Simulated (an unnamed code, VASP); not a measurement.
**One calculation of HRh8, two programs**

```
CELL_PARAMETERS angstrom
0.00000 3.87359 3.87359
3.87359 0.00000 3.87359
3.87359 3.87359 0.00000
ATOMIC_POSITIONS crystal
Rh 0.99497 0.99497 0.99497
Rh 0.99497 0.99497 0.51508
Rh 0.99497 0.51508 0.99497
Rh 0.00038 0.49987 0.49987
Rh 0.51508 0.99497 0.99497
Rh 0.49987 0.00038 0.49987
Rh 0.49987 0.49987 0.00038
Rh 0.49987 0.49987 0.49987
H 0.12500 0.12500 0.12500
```

Alike in both runs: functional PBE; k mesh 8 × 8 × 8; occupations gaussian, width 0.1 eV; no spin polarisation.

The unnamed code relaxed the structure, and its values are those at the end. VASP's run is a single point on that final structure, the one shown.

|  | VASP | unnamed code |
| --- | --- | --- |
| version | VASP 6.6.1 | unnamed code |
| potentials or method | VASP PAW PBE potentials, release 64 (Rh_pv, H) | scalar-relativistic, plane waves, PAW |
| plane-wave cutoff (eV) | 520 | 420 |
| valence electrons in the cell | 121 | 137 |

|  | VASP | unnamed code | unnamed code less VASP |
| --- | --- | --- | --- |
| gap on the k mesh at the Fermi level (eV) | none | none | - |
| pressure (GPa) | 0.1 | 0.0 | -0.05 |
| rms of the force components (eV/Å) | 0.005 | 0.002 | -0.0030 |

A gap of «none» marks a metal or a gap that the smearing closes. VASP's potentials hold 121 valence electrons a cell and the unnamed code's 137, so a difference there can come from the potentials and not from the codes.

How long it took:

- unnamed code: 47 s of wall time on 2 threads of an Arm Neoverse V2, started by `dft run input.yaml --threads 2 --pin off --max-ram 5120MiB --backend cpu --events-out ev --progress --plain --runs-dir out`.

Each time is that of a single run on a shared host, so it is rough. The unnamed code's time covers its whole relaxation, of 4 steps. The unnamed code was a development build. These times show the scale of the cost.
